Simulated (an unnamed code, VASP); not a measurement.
## Two plane-wave programs on CsH

```xyz
2
Lattice="0.0000 2.8389 2.8389 2.8389 0.0000 2.8389 2.8389 2.8389 0.0000" Properties=species:S:1:pos:R:3 pbc="T T T"
Cs    0.0000    0.0000    0.0000
H     1.4195    1.4195    1.4195
```

Alike in both runs: task relaxation of cell and atoms; functional PBE; k mesh 11 × 11 × 11; occupations fermi-dirac, width 0.05 eV; no spin polarisation.

|  | VASP | unnamed code |
| --- | --- | --- |
| version | VASP 6.6.1 | unnamed code |
| potentials or method | VASP PAW PBE potentials, release 64 (Cs_sv, H) | PAW with the unnamed code's default frozen-core files, scalar-relativistic |
| plane-wave cutoff (eV) | 600 | 420 |
| valence electrons in the cell | 10 | 10 |

VASP gave:

| Property | Result |
| --- | --- |
| gap on the k mesh at the Fermi level, each at its own relaxed structure (eV) | 2.88 |
| relaxed volume (Å³/atom) | 42.31 |
| relaxed cell length with the largest relative difference (Å) | 4.928 |

Problem. Estimate the unnamed code's values.

Solution. gap on the k mesh at the Fermi level, each at its own relaxed structure (eV): 2.89; relaxed volume (Å³/atom): 42.87; relaxed cell length with the largest relative difference (Å): 4.949.

Spin-orbit coupling is off throughout. Noted on VASP's run: the volume moved by over 15 %.

Cost of the runs:

|  | VASP | unnamed code |
| --- | --- | --- |
| wall time | not given | 25 s |
| run on | 1 core | 1 thread |
| processor | AMD EPYC 7R13 (Zen 3) | not recorded |
| launch command | `mpirun -np 1 vasp_std > vasp.out` | `dft run input.yaml --threads 1 --pin off --max-ram 2048MiB --backend cpu --events-out ev --progress --plain --runs-dir out` |

Each run was timed once on a host shared with other jobs, which can slow it. The unnamed code's time covers its whole relaxation, of 11 steps. The unnamed code was a development build. These times show the scale of the cost.
